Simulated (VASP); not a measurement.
A run of VASP 6.6.1:

INCAR

```
SYSTEM = GaP
PREC = Accurate
ENCUT = 520
EDIFF = 1E-6
ISMEAR = 0
SIGMA = 0.05
LREAL = .False.
LASPH = .True.
NELM = 60
ALGO = Normal
ISIF = 2
LWAVE = .False.
LCHARG = .False.
GGA = PE
NBANDS = 36
```

Contents of KPOINTS:

```
regular mesh
0
Gamma
  8 8 3
  0 0 0
```

The input POSCAR:

```
GaP
1.0
    2.7252500000     -2.7252500000      0.0000000000
    2.7252500000      0.0000000000     -2.7252500000
    5.4505000000      5.4505000000      5.4505000000
Ga P
3 3
Direct
    0.6666666667      0.6666666667      0.3333333333
    0.0000000000      0.0000000000      0.0000000000
    0.3333333333      0.3333333333      0.6666666667
    0.6666666667      0.6666666667      0.0833333333
    1.0000000000      1.0000000000      0.7500000000
    0.3333333333      0.3333333333      0.4166666667
```

Potentials or basis: VASP PAW PBE potentials, release 64 (Ga_d, P).

Launch:

```bash
$ cat potpaw_PBE.64/Ga_d/POTCAR potpaw_PBE.64/P/POTCAR > POTCAR
$ mpirun -np 1 vasp_std > vasp.out
```

Hardware: 1 thread of Intel Xeon 8259CL, with other jobs on the host.

Problem. Estimate the wall time of this run.

Solution. Wall time 3.6 min on 1 thread of Intel Xeon 8259CL, on a shared host, peak memory 0.27 GiB. Counts: scf iterations 14, k points 25.
